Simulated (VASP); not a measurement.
Write the native input for VASP 6.6.1 that does the following.

```
Task                   : relaxation of cell and atoms
Functional             : PBEsol
Potentials or basis    : VASP PAW PBE potentials, release 64 (Pt_sv_GW, S)
Cutoff                 : 570 eV
k mesh                 : 12 × 12 × 8
Occupations            : gaussian, width 0.02 eV
Spin                   : no spin polarisation
Dipole correction      : no
Further INCAR settings : ALGO = Normal; EDIFF = 1e-07; IBRION = 2; EDIFFG = -0.005; NSW = 100; ISIF = 3
```

The structure of PtS2 lies in POSCAR:

```
PtS2
1.0
    3.5431995404      0.0000000000      0.0000000000
   -1.7715997703      3.0685008127      0.0000000000
    0.0000000000      0.0000000000      5.0388000919
Pt S
1 2
Direct
    0.0000000000      0.0000000000      0.0000000000
    0.3333333333      0.6666666667      0.2500000000
    0.6666666667      0.3333333333      0.7500000000
```

The input as run:

INCAR

```
ALGO = Normal ; EDIFF = 1E-7
EDIFFG = -0.005 ; ENCUT = 570
GGA = PS ; GGA_COMPAT = False
IBRION = 2 ; ISIF = 3
ISMEAR = 0 ; LASPH = True
LCHARG = False ; LREAL = False
LWAVE = False ; NELM = 120
NELMIN = 4 ; NSW = 100
PREC = Accurate ; SIGMA = 0.02
```

KPOINTS

```
k-points
0
Gamma
  12 12 8
```

Potentials or basis: VASP PAW PBE potentials, release 64 (Pt_sv_GW, S).

Launch:

```bash
$ cat potpaw_PBE.64/Pt_sv_GW/POTCAR potpaw_PBE.64/S/POTCAR > POTCAR
$ mpirun -np 1 vasp_std > vasp.out
```

It gave:

| Item | Value |
| --- | --- |
| Relaxed volume | 17.45 Å³/atom |
| Relaxed cell | a = 3.565 Å, b = 3.565 Å, c = 4.755 Å, α = 90.00°, β = 90.00°, γ = 120.00° |
| Space group after relaxing (to 0.1 Å) | P-3m1 (No. 164) |
| Energy gained by relaxing | 12.5 meV/atom |
| Ionic steps | 30 |
| Pressure after relaxing | 0.0 GPa |
| Band gap on the k mesh | 0.23 eV (least direct gap 0.67 eV) |

Caveat: the PAW data sets were made with another functional, which shifts forces and pressure a little; spin-orbit coupling is left out, which moves the levels of the heavy elements.

Run time: 20 min on 1 thread of Intel(R) Xeon(R) 6975P-C (Granite Rapids), on a shared host, peak memory 0.33 GiB.
